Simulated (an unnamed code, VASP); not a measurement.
# HfO2 in VASP and in the unnamed code

POSCAR

```
HfO2
1.0
    0.0000000000      2.5544741425      2.5205642908
    2.5544741425      0.0000000000      2.5205642908
    2.5544741425      2.5544741425      0.0000000000
Hf O
1 2
Direct
    0.0000000000      0.0000000000      0.0000000000
    0.2500000000      0.2500000000      0.2500000000
    0.7500000000      0.7500000000      0.7500000000
```

Contents of INCAR.step1:

```
SYSTEM = HfO2
PREC = Accurate
ENCUT = 520
ISMEAR = 0
SIGMA = 0.01
LREAL = .FALSE.
LASPH = .TRUE.
NELM = 150
MAGMOM = 0 0 0 0 0 0 0 0 0
LSORBIT = .TRUE.
GGA_COMPAT = .FALSE.
LMAXMIX = 4
NBANDS = 35
GGA = PE
ALGO = Normal
EDIFF = 1E-4
LWAVE = .TRUE.
LCHARG = .FALSE.
```

INCAR.step2

```
SYSTEM = HfO2
PREC = Accurate
ENCUT = 520
EDIFF = 1E-6
ISMEAR = 0
SIGMA = 0.01
LREAL = .FALSE.
LASPH = .TRUE.
NELM = 150
ALGO = Normal
ISIF = 2
LWAVE = .FALSE.
LCHARG = .FALSE.
MAGMOM = 0 0 0 0 0 0 0 0 0
LORBIT = 11
LSORBIT = .TRUE.
GGA_COMPAT = .FALSE.
LORBMOM = .TRUE.
LMAXMIX = 4
METAGGA = R2SCAN
LMIXTAU = .TRUE.
NBANDS = 35
ISTART = 1
```

The input KPOINTS:

```
regular mesh
0
G
  8 8 8
  0 0 0
```

Input for the unnamed code:

```yaml
crystal:
  lattice:
    - [0.0, 2.5544741425, 2.5205642908]
    - [2.5544741425, 0.0, 2.5205642908]
    - [2.5544741425, 2.5544741425, 0.0]
  atoms:
    - { symbol: Hf, position: [0.0, 0.0, 0.0] }
    - { symbol: O, position: [0.25, 0.25, 0.25] }
    - { symbol: O, position: [0.75, 0.75, 0.75] }
kpoints:
  mp_grid: { grid: [8, 8, 8] }
  band_path:
    path:
      - [0.0, 0.0, 0.0]
      - [0.5, 0.0, 0.5]
      - [0.625, 0.25, 0.625]
      - [0.375, 0.375, 0.75]
      - [0.5, 0.5, 0.5]
      - [0.5, 0.25, 0.75]
      - [0.5, 0.5, 0.0]
      - [0.0, 0.5, 0.5]
    npoints: 1
hamiltonian:
  xc: r2scan
scf:
  occupations: { method: fixed }
  n_extra_bands: 8
magnetization:
  noncollinear: true
  spin_orbit: true
output:
  forces: true
  stress: true
  eigenvalues: true
```

Change from the starting cell: epitaxial_xy strain +1.0%.

Alike in both runs: task single point; functional r2SCAN; k mesh 8 × 8 × 8; non-collinear spin, spin-orbit coupling.

|  | VASP | unnamed code |
| --- | --- | --- |
| version | VASP 6.6.1 | unnamed code |
| potentials or method | VASP PAW PBE potentials, release 64 (Hf_pv, O) | plane waves, PAW |
| plane-wave cutoff (eV) | 520 | 500 |
| occupations | gaussian, width 0.01 eV | fixed |
| valence electrons in the cell | 22 | 38 |

|  | VASP | unnamed code | unnamed code less VASP |
| --- | --- | --- | --- |
| pressure (GPa) | -7.9 | -4.5 | +3.39 |
| traceless stress, the component that is largest in VASP (GPa) | 4.35 | 4.29 | -0.060 |

VASP's potentials were made for PBE, not for r2SCAN. VASP's potentials hold 22 valence electrons a cell and the unnamed code's 38, so a difference there can come from the potentials and not from the codes.

How long it took:

- unnamed code: 12 s of wall time on 1 NVIDIA H100 GPU, with 2 threads of an AMD EPYC 7R13 (Zen 3).

Each time is that of a single run on a host shared with other jobs, which can slow it. A run may also have computed things that aren't shown. The unnamed code was a development build. These times show the scale of the cost.
